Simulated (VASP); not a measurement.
# MnHg (Pm-3m) in VASP: further runs, part 2 of 2

VASP 6.6.1.

### 3 Single point, PBEsol, collinear spin, ferromagnetic start

This run uses another cell than the first one, of 18.94 Å³/atom.

INCAR reads:

```
SYSTEM = MnHg
  PREC = Accurate
  ENCUT = 500
  EDIFF = 1E-6
  ISMEAR = -1
  SIGMA = 0.05
  LREAL = .FALSE.
  LASPH = .TRUE.
  NELM = 200
  ALGO = Normal
  ISIF = 2
  LWAVE = .FALSE.
  LCHARG = .TRUE.
  ISPIN = 2
  MAGMOM = 2.8 0
  LORBIT = 11
  LMAXMIX = 4
  GGA = PS
  LELF = .TRUE.
  LVHAR = .TRUE.
  NBANDS = 24
  GGA_COMPAT = .FALSE.
```

KPOINTS reads:

```
Automatic mesh
0
G
  9 9 9
  0 0 0
```

POSCAR reads:

```
MnHg
1.0
    3.3586234237      0.0000000000      0.0000000000
    0.0000000000      3.3586234237      0.0000000000
    0.0000000000      0.0000000000      3.3586234237
Mn Hg
1 1
Direct
    0.5000000000      0.5000000000      0.5000000000
    0.0000000000      0.0000000000      0.0000000000
```

Potentials or basis: VASP PAW PBE potentials, release 64 (Mn_pv, Hg).

The run is started by

```sh
$ cat potpaw_PBE.64/Mn_pv/POTCAR potpaw_PBE.64/Hg/POTCAR > POTCAR
$ mpirun -np 1 vasp_std > vasp.out
```

OUTCAR:

```text
SYSTEM = MnHg
   PREC = Accurate
   ENCUT = 500
   EDIFF = 1E-6
   ISMEAR = -1
   LREAL = .FALSE.
   LASPH = .TRUE.
   NELM = 200
   ISIF = 2
   ISPIN = 2
   LORBIT = 11
   GGA = PS

 ion  position               nearest neighbor table
   1  0.500  0.500  0.500-   2 2.91   2 2.91   2 2.91   2 2.91   2 2.91   2 2.91   2 2.91   2 2.91

   2  0.000  0.000  0.000-   1 2.91   1 2.91   1 2.91   1 2.91   1 2.91   1 2.91   1 2.91   1 2.91

  LATTYP: Found a simple cubic cell.
 ALAT       =     3.3586234237

  Lattice vectors:

 A1 = (   3.3586234237,   0.0000000000,   0.0000000000)
 A2 = (   0.0000000000,   3.3586234237,   0.0000000000)
 A3 = (   0.0000000000,   0.0000000000,   3.3586234237)

Analysis of symmetry for initial positions (statically):
=====================================================================
 Subroutine PRICEL returns:
 Original cell was already a primitive cell.

 Routine SETGRP: Setting up the symmetry group for a
 simple cubic supercell.

 Subroutine GETGRP returns: Found 48 space group operations
[... 845 lines left out ...]
      5      -3.0130      1.00000
      6      -3.0130      1.00000
[... 637 lines left out ...]
     23      22.7979      0.00000
     24      24.9919      0.00000

 [... further k-points ...]

------------------------ aborting loop because EDIFF is reached ----------------------------------------

  FORCE on cell =-STRESS in cart. coord.  units (eV):
  Direction    XX          YY          ZZ          XY          YZ          ZX
  --------------------------------------------------------------------------------------
  -------------------------------------------------------------------------------------
  Total       -1.5801507     -1.5801507     -1.5801507     -0.0000000     -0.0000000     -0.0000000
  in kB      -66.8228736    -66.8228736    -66.8228736     -0.0000000     -0.0000000     -0.0000000
  external PRESSURE =     -66.8228736 kB  Pullay stress =       0.0000000 kB

 VOLUME and BASIS-vectors are now :
 -----------------------------------------------------------------------------
  energy-cutoff  :      500.00
  volume of cell :       37.89
      direct lattice vectors                 reciprocal lattice vectors
     3.358623424  0.000000000  0.000000000     0.297741031  0.000000000  0.000000000
     0.000000000  3.358623424  0.000000000     0.000000000  0.297741031  0.000000000
     0.000000000  0.000000000  3.358623424     0.000000000  0.000000000  0.297741031

 POSITION                                       TOTAL-FORCE (eV/Angst)
 -----------------------------------------------------------------------------------
      1.67931      1.67931      1.67931         0.000000      0.000000      0.000000
      0.00000      0.00000      0.00000         0.000000      0.000000      0.000000
 -----------------------------------------------------------------------------------
    total drift:                                0.000000      0.000000     -0.000000

  FREE ENERGIE OF THE ION-ELECTRON SYSTEM (eV)
  ---------------------------------------------------
  free  energy   TOTEN  =        -9.4905934856 eV

  energy  without entropy=       -9.4756004245  energy(sigma->0) =       -9.48309696

 total charge

# of ion       s       p       d       tot
------------------------------------------
    1        0.250   6.162   4.952  11.364
    2        0.817   0.485   9.247  10.549
--------------------------------------------------
tot          1.067   6.647  14.199  21.913

 magnetization (x)

# of ion       s       p       d       tot
------------------------------------------
    1        0.028   0.015   3.844   3.887
    2       -0.035  -0.054   0.043  -0.046
--------------------------------------------------
tot         -0.006  -0.039   3.887   3.842
```

OSZICAR:

```text
N       E                     dE             d eps       ncg     rms          rms(c)
DAV:   1     0.227847543119E+03    0.22785E+03   -0.13367E+04  3392   0.113E+03
DAV:   2    -0.251069954612E+01   -0.23036E+03   -0.21914E+03  3504   0.335E+02
DAV:   3    -0.993806179539E+01   -0.74274E+01   -0.73995E+01  4032   0.676E+01
DAV:   4    -0.999409817859E+01   -0.56036E-01   -0.56033E-01  3656   0.547E+00
DAV:   5    -0.999494930330E+01   -0.85112E-03   -0.85111E-03  4136   0.611E-01    0.108E+01
DAV:   6    -0.100086804153E+02   -0.13731E-01   -0.14302E+01  3832   0.244E+01    0.103E+01
DAV:   7    -0.947176962116E+01    0.53691E+00   -0.41800E+00  3992   0.163E+01    0.502E+00
DAV:   8    -0.950138412899E+01   -0.29615E-01   -0.97634E-02  3608   0.188E+00    0.284E+00
DAV:   9    -0.949163936801E+01    0.97448E-02   -0.32408E-02  4096   0.126E+00    0.126E+00
DAV:  10    -0.949061444412E+01    0.10249E-02   -0.98091E-03  3936   0.558E-01    0.215E-01
DAV:  11    -0.949056350802E+01    0.50936E-04   -0.10983E-03  3624   0.312E-01    0.881E-02
DAV:  12    -0.949058743855E+01   -0.23931E-04   -0.60742E-05  3952   0.592E-02    0.279E-02
DAV:  13    -0.949058949013E+01   -0.20516E-05   -0.17875E-05  3688   0.250E-02    0.247E-02
DAV:  14    -0.949059317801E+01   -0.36879E-05   -0.47686E-06  3040   0.153E-02    0.916E-03
DAV:  15    -0.949059348555E+01   -0.30754E-06   -0.23487E-07  1864   0.283E-03
   1 F= -.94905935E+01 E0= -.94830970E+01  d E =-.149931E-01  mag=     4.0030
```

It took 57 s on 1 thread of Intel Xeon 8481C, shared host; peak memory 0.18 GiB.

What came out:

```yaml
Free_energy: -9.4906 eV
Pressure: -6.7 GPa
Net_moment: 4.00 μB per cell
Site_moments: Mn +3.89; Hg -0.05 μB
Valence_electrons_inside_the_program's_atomic_spheres: Mn 11.36; Hg 10.55
```

Caveat: the cell stands under tension; the PAW data sets were made with another functional, which shifts forces and pressure a little; spin-orbit coupling is left out, which moves the levels of the heavy elements.

### 4 Single point, PBEsol, collinear spin, ferromagnetic start

This run uses another cell than the first one, of 19.49 Å³/atom.

INCAR reads:

```
PREC = Accurate
ENCUT = 500
EDIFF = 1E-6
ISMEAR = -1
SIGMA = 0.05
LREAL = False
LASPH = True
NELM = 200
ALGO = Normal
ISIF = 2
LWAVE = False
LCHARG = False
ISPIN = 2
MAGMOM = 2.8 0
LORBIT = 11
LMAXMIX = 4
GGA = PS
NBANDS = 24
GGA_COMPAT = False
```

KPOINTS reads:

```
Automatic mesh
0
Gamma
  9 9 9
```

POSCAR reads:

```
MnHg
1.0
    3.3906122387      0.0000000000      0.0000000000
    0.0000000000      3.3906122387      0.0000000000
    0.0000000000      0.0000000000      3.3906122387
Mn Hg
1 1
Direct
    0.5000000000      0.5000000000      0.5000000000
    0.0000000000      0.0000000000      0.0000000000
```

The run is started by

```sh
$ cat potpaw_PBE.64/Mn_pv/POTCAR potpaw_PBE.64/Hg/POTCAR > POTCAR
$ mpirun -np 1 vasp_std > vasp.out
```

It took 1.8 min on 1 thread of Intel Xeon 8481C, shared host; peak memory 0.2 GiB.

It converged, with:

| Property | Result |
| --- | --- |
| Free energy | -9.4412 eV |
| Pressure | -8.0 GPa |
| Net moment | 4.07 μB per cell |
| Site moments | Mn +3.94; Hg -0.04 μB |
| Valence electrons inside the program's atomic spheres | Mn 11.34; Hg 10.53 |

Levels at points of the mesh, in eV from the Fermi level:
Spin up:
```csv
k point,band 11,band 12,band 13,band 14,band 15,band 16,band 17,band 18
"(0.00, 0.00, 0.00)",-3.01,-2.24,-2.24,-2.24,4.59,4.59,4.59,7.63
```
Spin down:
```tsv
k point	band 6	band 7	band 8	band 9	band 10	band 11	band 12	band 13	band 14	band 15
(0.00, 0.00, 0.00)	-7.90	-6.88	-6.88	-6.88	0.34	0.34	1.42	1.42	1.42	5.02
```

Caveat: the cell stands under tension; the PAW data sets were made with another functional, which shifts forces and pressure a little; spin-orbit coupling is left out, which moves the levels of the heavy elements.

### 5 Summary

```tsv
cell	gap on the mesh (eV)	pressure (GPa)	moment (μB)
a = 3.326 Å, 2 atoms	none	-5.5	3.89
a = 3.359 Å, 2 atoms	none	-6.7	4.00
a = 3.391 Å, 2 atoms	none	-8.0	4.07
```

Alike in all rows: task single point; level PBEsol; potentials or basis VASP PAW PBE potentials, release 64 (Mn_pv, Hg); spin collinear, ferromagnetic start; k mesh 9 × 9 × 9; cutoff (eV) 500; smearing fermi-dirac 0.05 eV.

Caveats: the cell stands under tension; the PAW data sets were made with another functional, which shifts forces and pressure a little; spin-orbit coupling is left out, which moves the levels of the heavy elements.

Total energies depend on the potentials used, so only differences within one code and one set of settings carry meaning.
